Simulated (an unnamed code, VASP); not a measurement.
## Two plane-wave programs on TiSb2Se2

```xyz
5
Lattice="3.6714 0.0000 0.0000 -1.8357 3.1795 0.0000 0.0000 0.0000 11.1164" Properties=species:S:1:pos:R:3 pbc="T T T"
Ti    0.0000    0.0000    0.0000
Sb    0.0000    2.1197    6.5559
Sb    1.8357    1.0598    4.5605
Se    0.0000    2.1197    1.5056
Se    1.8357    1.0598    9.6108
```

Change from the starting cell: species swapped into the CaAl2Ge2 type (P-3m1, No. 164).

Alike in both runs: task relaxation of cell and atoms; functional PBE; k mesh 12 × 12 × 4; occupations gaussian, width 0.1 eV; no spin polarisation.

|  | VASP | unnamed code |
| --- | --- | --- |
| version | VASP 6.6.1 | unnamed code |
| potentials or method | VASP PAW PBE potentials, release 64 (Ti_sv, Sb, Se) | scalar-relativistic, plane waves, PAW |
| plane-wave cutoff (eV) | 600 | 420 |
| valence electrons in the cell | 34 | 74 |

VASP gave:

| Item | Value |
| --- | --- |
| gap on the k mesh at the Fermi level, each at its own relaxed structure (eV) | none |
| relaxed volume (Å³/atom) | 26.46 |
| relaxed length of the cell vector where the two differ most in proportion (Å) | 10.996 |

Task: Estimate the unnamed code's values.

Result: gap on the k mesh at the Fermi level, each at its own relaxed structure (eV): none; relaxed volume (Å³/atom): 26.90; relaxed length of the cell vector where the two differ most in proportion (Å): 11.083.

A gap of «none» marks a metal or a gap that the smearing closes. VASP's potentials hold 34 valence electrons a cell and the unnamed code's 74, so a difference there can come from the potentials and not from the codes.

Spin-orbit coupling is off throughout.

How long it took:

- unnamed code: 5.2 min of wall time on 1 thread of an Intel Xeon at 2.5 GHz (Skylake/Cascade Lake), started by `dft run input.yaml --threads 1 --pin off --max-ram 2560MiB --backend cpu --events-out ev --progress --plain --runs-dir out`.

Each time is that of a single run on a host shared with other jobs, which can slow it. The unnamed code's time covers its whole relaxation, of 6 steps. The unnamed code was a development build.
